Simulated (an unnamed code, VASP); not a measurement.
**In8SbAs7: VASP beside the unnamed code**

```
In Sb As
1.0
    -6.09128    0.00000    6.09128
    -6.09128   -6.09128    0.00000
     0.00000   -6.09128    6.09128
In Sb As
8 1 7
Direct
  0.00000 0.50000 0.00000
  0.00000 0.00000 0.00000
  0.00000 0.50000 0.50000
  0.00000 0.00000 0.50000
  0.50000 0.50000 0.00000
  0.50000 0.00000 0.00000
  0.50000 0.50000 0.50000
  0.50000 0.00000 0.50000
  0.12500 0.12500 0.12500
  0.12500 0.62500 0.12500
  0.12500 0.12500 0.62500
  0.12500 0.62500 0.62500
  0.62500 0.12500 0.12500
  0.62500 0.62500 0.12500
  0.62500 0.12500 0.62500
  0.62500 0.62500 0.62500
```

Alike in both runs: task single point; functional PBEsol; k mesh 4 × 4 × 4; occupations gaussian, width 0.1 eV; no spin polarisation.

```csv
,VASP,unnamed code
version,VASP 6.6.1,unnamed code
potentials or method,"VASP PAW PBE potentials, release 64 (In_d, Sb, As)","scalar-relativistic, plane waves, PAW"
plane-wave cutoff (eV),500,420
valence electrons in the cell,144,224
```

|  | VASP | unnamed code | unnamed code less VASP |
| --- | --- | --- | --- |
| gap on the k mesh at the Fermi level (eV) | none | none | - |
| pressure (GPa) | 1.7 | 1.7 | -0.08 |

VASP's potentials were made for PBE, not for PBEsol. A gap of «none» marks a metal or a gap that the smearing closes. VASP's potentials hold 144 valence electrons a cell and the unnamed code's 224, so a difference there can come from the potentials and not from the codes.

Spin-orbit coupling is off throughout.

How long it took:

|  | VASP | unnamed code |
| --- | --- | --- |
| wall time | not given | 22 s |
| run on | 1 core | 4 threads |
| processor | virtual AMD Turin | Arm Neoverse N1 |
| launch command | `mpirun -np 1 vasp_std > vasp.out` | `dft run input.yaml --threads 4 --pin off --max-ram 10240MiB --backend cpu --events-out ev --progress --plain --runs-dir out` |

Each time is that of a single run on a shared host, so it is rough. A time includes anything else that the run computed. The unnamed code was a development build.
